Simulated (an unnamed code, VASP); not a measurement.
**InSe in VASP and in the unnamed code**

```xyz
4
Lattice="3.8925 0.0000 0.0000 -1.9462 3.3710 0.0000 0.0000 0.0000 28.7600" Properties=species:S:1:pos:R:3 pbc="T T T"
Se    1.9462    1.1237    7.7028
Se    1.9462    1.1237   13.1247
In    0.0000    2.2473    9.0378
In    0.0000    2.2473   11.7933
```

Alike in both runs: task single point; functional PBEsol; k mesh 12 × 12 × 1; occupations gaussian, width 0.04 eV; non-collinear spin, spin-orbit coupling.

|  | VASP | unnamed code |
| --- | --- | --- |
| version | VASP 6.6.1 | unnamed code |
| potentials or method | VASP PAW PBE potentials, release 64 (Se, In_d), cutoff 520 eV | plane waves, PAW |
| valence electrons in the cell | 38 | 58 |

|  | VASP | unnamed code | unnamed code less VASP |
| --- | --- | --- | --- |
| rms of the force components (eV/Å) | 0.034 | 0.023 | -0.0109 |
| net moment per atom (μB) | 0.00 | 0.00 | 0.000 |

VASP's potentials were made for PBE, not for PBEsol. VASP's potentials hold 38 valence electrons a cell and the unnamed code's 58, so a difference there can come from the potentials and not from the codes. The unnamed code's warnings: xc potential rough in thin density.

Cost of the runs:

|  | VASP | unnamed code |
| --- | --- | --- |
| wall time | not given | 101 s |
| run on | 1 core | 2 threads |
| processor | Intel Xeon 6975P-C (Granite Rapids) | Intel Xeon Platinum 8259CL (Skylake/Cascade Lake) |
| launch command | `mpirun -np 1 vasp_ncl > vasp.out` | `dft run input.yaml --threads 2 --pin off --max-ram 5120MiB --backend cpu --events-out ev --progress --plain --runs-dir out` |

Each time is that of a single run on a host shared with other jobs, which can slow it. A run may also have computed things that aren't shown. The unnamed code was a development build.
